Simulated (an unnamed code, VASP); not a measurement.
**One calculation of CdSe, two programs**

INCAR

```
PREC = Accurate
ENCUT = 520
EDIFF = 1E-7
ISMEAR = -1
SIGMA = 0.05
LREAL = F
LASPH = T
NELM = 150
ALGO = Normal
ISIF = 2
LWAVE = F
LCHARG = F
MAGMOM = 0 0 0 0 0 0
LORBIT = 11
LSORBIT = T
GGA_COMPAT = F
LORBMOM = T
GGA = PE
NBANDS = 30
```

The input KPOINTS:

```
regular mesh
0
Gamma
  8 8 8
```

The input POSCAR:

```
CdSe
1.0
    0.0000000000      3.0702711986      3.0702711986
    3.0702711986      0.0000000000      3.0702711986
    3.0702711986      3.0702711986      0.0000000000
Cd Se
1 1
Direct
    0.0000000000      0.0000000000      0.0000000000
    0.2500000000      0.2500000000      0.2500000000
```

File input.yaml:

```yaml
crystal:
  lattice:
    - [0.0, 3.0702711986, 3.0702711986]
    - [3.0702711986, 0.0, 3.0702711986]
    - [3.0702711986, 3.0702711986, 0.0]
  atoms:
    - { symbol: Cd, position: [0.0, 0.0, 0.0] }
    - { symbol: Se, position: [0.25, 0.25, 0.25] }
hamiltonian:
  xc: pbe
  pseudopotentials: { kind: paw_fr }
magnetization:
  noncollinear: true
  spin_orbit: true
kpoints:
  mp_grid: { grid: [8, 8, 8] }
scf:
  occupations: { method: fermi_dirac, width: 0.05 }
output:
  forces: true
  stress: true
  eigenvalues: true
```

Alike in both runs: task single point; functional PBE; k mesh 8 × 8 × 8; occupations fermi-dirac, width 0.05 eV; non-collinear spin, spin-orbit coupling.

```csv
,VASP,unnamed code
version,VASP 6.6.1,unnamed code
potentials or method,"VASP PAW PBE potentials, release 64 (Cd, Se)",unnamed-code PAW
plane-wave cutoff (eV),520,420
valence electrons in the cell,18,36
```

```csv
,VASP,unnamed code,unnamed code less VASP
pressure (GPa),1.6,1.3,-0.30
```

With one functional, cell and mesh, what is left measures potentials, basis and numerics. VASP's potentials hold 18 valence electrons a cell and the unnamed code's 36, so a difference there can come from the potentials and not from the codes.

Time and hardware:

- unnamed code: 3.4 s of wall time on 2 threads of an Intel Xeon 6975P-C (Granite Rapids), started by `dft run input.yaml --threads 2 --pin off --max-ram 5120MiB --backend cpu --events-out ev --progress --plain --runs-dir out`.

Each time is that of a single run on a shared host, so it is rough. A time includes anything else that the run computed. The unnamed code was a development build.
